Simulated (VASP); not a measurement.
Input of a VASP 6.6.1 run:

INCAR

```
PREC     = Accurate       # precision mode
ENCUT    = 520            # plane-wave cutoff, eV
EDIFF    = 1E-6           # SCF threshold, eV
ISMEAR   = -1             # smearing method
SIGMA    = 0.01           # smearing width, eV
LREAL    = Auto         
LASPH    = True           # aspherical terms in the spheres
NELM     = 100            # most SCF steps
ALGO     = Normal         # electronic algorithm
ISIF     = 2              # what is computed and relaxed
LWAVE    = False          # write WAVECAR
LCHARG   = False          # write CHGCAR
GGA      = PE             # functional
NELECT   = 392.0        
NBANDS   = 242            # bands
```

File KPOINTS:

```
Automatic mesh
0
Gamma
  1 1 1
```

The input POSCAR:

```
Al32ClO48
1.0
    4.8078835200      2.7758328500      8.7484141900
   -4.8078835200      2.7758328500      8.7484141900
    0.0000000000     -5.5516656900      8.7484141900
Al O Cl
32 48 1
Direct
    0.3154653289      0.3253195610      0.3418778891
    0.4300261860      0.4299155344      0.4340880037
    0.0706772491      0.0743279199      0.0761816607
    0.1752210114      0.1801108969      0.1725804538
    0.3163552929      0.3210336509      0.8175955509
    0.4329498375      0.4285250215      0.8828723642
    0.0761382636      0.0750034607      0.5738260085
    0.1754139472      0.1716351535      0.6837968109
    0.3245162166      0.8320736459      0.3220624645
    0.4257158386      0.9298632436      0.4309065208
    0.0697188943      0.5782975630      0.0719813461
    0.1665281080      0.6775242646      0.1806307078
    0.3218156067      0.8201770978      0.8277050745
    0.4239369323      0.9232152510      0.9289480982
    0.0712204655      0.5726960087      0.5758249290
    0.1763834906      0.6803711579      0.6712970315
    0.8240403131      0.3258816139      0.3227240544
    0.9297406346      0.4309242656      0.4197263412
    0.5850756743      0.0779912182      0.0481709233
    0.6785661019      0.1670797088      0.2046040746
    0.8236659094      0.3205877899      0.8126478177
    0.9189562653      0.4257063789      0.9258211908
    0.5730839278      0.0740882700      0.5817300657
    0.6800900087      0.1836316420      0.6793982458
    0.8185870181      0.8277417740      0.3264680628
    0.9283220136      0.9247578673      0.4297634512
    0.5726456178      0.5725821803      0.0802559029
    0.6756729283      0.6813342551      0.1723823391
    0.8246114716      0.8195023628      0.8205240454
    0.9259413951      0.9267746100      0.9230604353
    0.5780670058      0.5832792785      0.5587923228
    0.6761990065      0.6752979863      0.6755579242
    0.2243073293      0.0369951791      0.3699275499
    0.4727279220      0.1092449065      0.3370347567
    0.0254259028      0.3764057036      0.2198400339
    0.3754368236      0.2226546281      0.0147260126
    0.1218685125      0.2790000230      0.4779934883
    0.2286609091      0.4916329621      0.1488060405
    0.2209483932      0.0254261855      0.8808811485
    0.4719289145      0.1211870562      0.7818125294
    0.0230619404      0.3735976788      0.7251088279
    0.3656591745      0.2289424680      0.5480371013
    0.1199314585      0.2789236630      0.9699899903
    0.2681253948      0.4792257669      0.6251291232
    0.2200552100      0.5312890396      0.3772471483
    0.4705255742      0.6331547221      0.2809128124
    0.0251597145      0.8769328456      0.2232939141
    0.3726099471      0.7176070738      0.0326374516
    0.1264048466      0.7825929566      0.4700960232
    0.2767489691      0.9733700469      0.1255487037
    0.2176223601      0.5317285554      0.8716484669
    0.4705619347      0.6273321636      0.7702064106
    0.0317096938      0.8750718475      0.7173052580
    0.3743449970      0.7308186912      0.5222680601
    0.1191719228      0.7860327123      0.9701914817
    0.2743726546      0.9688774167      0.6323650567
    0.7304020199      0.0198194973      0.3866716139
    0.9724725485      0.1261421449      0.2775353995
    0.5469216923      0.3713529630      0.2528500511
    0.8689352897      0.2205092230      0.0319775859
    0.6307960577      0.2729329787      0.4803134583
    0.7813764140      0.4752839320      0.1213929489
    0.7290283220      0.0047017060      0.8722268568
    0.9798954546      0.1194838030      0.7777301983
    0.5094432633      0.3975830243      0.6895106043
    0.8786828352      0.2243179807      0.5264562136
    0.6657671715      0.2597831264      0.8579325895
    0.7815993786      0.4819966544      0.6129006261
    0.7230487202      0.5312974025      0.3684451274
    0.9514640352      0.6386453087      0.2829265737
    0.5294368305      0.8855076448      0.2152275411
    0.8757156653      0.7218693841      0.0265295263
    0.6244640583      0.7791641455      0.4718443840
    0.7688497149      0.9848618116      0.1221541611
    0.7174467115      0.5257261766      0.8766969074
    0.9692679651      0.6236271040      0.7779206639
    0.5262755179      0.8731963601      0.7242219248
    0.8753960823      0.7205585126      0.5313627218
    0.6229411048      0.7747419954      0.9728643555
    0.7803735474      0.9688620988      0.6254481021
    0.5029726644      0.3460865841      0.0780766671
```

Potentials or basis: VASP PAW PBE potentials, release 64 (Al, O, Cl).

The run is started by

```bash
$ cat potpaw_PBE.64/Al/POTCAR potpaw_PBE.64/O/POTCAR potpaw_PBE.64/Cl/POTCAR > POTCAR
$ mpirun -np 1 vasp_gam > vasp.out
```

Question: What does it give for the largest force?

Answer: 1.217 eV/Å.

Forces on the atoms (eV/Å):
```
Al  -0.066  0.162 -0.224
Al   0.034 -0.051 -0.010
Al   0.017 -0.004 -0.006
Al  -0.004 -0.035  0.027
Al  -0.009 -0.014 -0.012
Al   0.041  0.004 -0.092
Al  -0.004 -0.008  0.001
Al   0.023  0.040  0.003
Al   0.004 -0.017 -0.040
Al  -0.018  0.029 -0.088
Al   0.021 -0.055 -0.091
Al  -0.004 -0.038 -0.029
Al   0.015  0.023 -0.024
Al   0.014 -0.028  0.001
Al   0.012  0.004 -0.028
Al  -0.005 -0.013 -0.018
Al  -0.014 -0.043 -0.016
Al  -0.012 -0.018 -0.001
Al  -0.047 -0.049  0.140
Al  -0.036  0.039  0.042
Al   0.031 -0.007 -0.027
Al   0.015  0.004  0.027
Al   0.019 -0.024  0.133
Al   0.004 -0.064  0.159
Al  -0.049 -0.020 -0.009
Al  -0.017 -0.020 -0.019
Al   0.033 -0.023  0.026
Al  -0.007 -0.014  0.012
Al   0.005 -0.032 -0.012
Al   0.019 -0.017 -0.017
Al  -0.046  0.003 -0.003
Al  -0.012 -0.004  0.019
O   -0.014 -0.049 -0.050
O   -0.232  0.465 -0.486
O   -0.018 -0.052 -0.054
O   -0.015 -0.090  0.241
O   -0.022 -0.032 -0.010
O    0.071 -0.353 -0.094
O    0.016 -0.004 -0.004
O   -0.029 -0.075  0.051
O    0.035  0.021  0.000
O    0.141  0.082 -0.121
O    0.025 -0.007  0.038
O    0.019 -0.030 -0.040
O    0.043  0.017 -0.011
O    0.000 -0.028  0.002
O   -0.020 -0.009 -0.021
O    0.032 -0.049 -0.047
O    0.010 -0.009 -0.029
O   -0.007  0.001  0.006
O   -0.002 -0.027 -0.018
O   -0.029  0.016 -0.030
O    0.010 -0.019  0.009
O   -0.016 -0.020 -0.018
O    0.090 -0.047 -0.015
O    0.026  0.058  0.024
O   -0.070 -0.094 -0.096
O   -0.009 -0.033 -0.045
O    0.193 -0.039  0.242
O    0.042  0.028  0.010
O    0.031 -0.095  0.081
O    0.022  0.026  0.043
O    0.021 -0.102 -0.021
O    0.049 -0.026  0.010
O   -0.057  0.014 -0.039
O    0.007 -0.014  0.022
O    0.113  0.070 -0.212
O   -0.022 -0.022  0.004
O   -0.016 -0.017  0.001
O   -0.054 -0.028 -0.012
O   -0.004 -0.025 -0.005
O    0.013 -0.023 -0.005
O   -0.076  0.005  0.020
O   -0.039  0.021  0.013
O    0.026  0.055  0.052
O    0.022  0.005  0.005
O   -0.002 -0.014  0.021
O    0.006  0.002  0.000
O    0.004 -0.022 -0.022
O    0.014 -0.031  0.004
Cl  -0.281  0.890  0.781
```

Caveat: the k points lie up to 0.79 Å⁻¹ apart; the cell carries a net charge on a neutralising background, which shifts energy and pressure.

Timing: the PBE single point behind this (81 atoms in its input) took 8.2 min of wall time on one MPI rank of Intel Xeon Platinum 8488C (Sapphire Rapids). The host was shared with other jobs, which can slow a run.
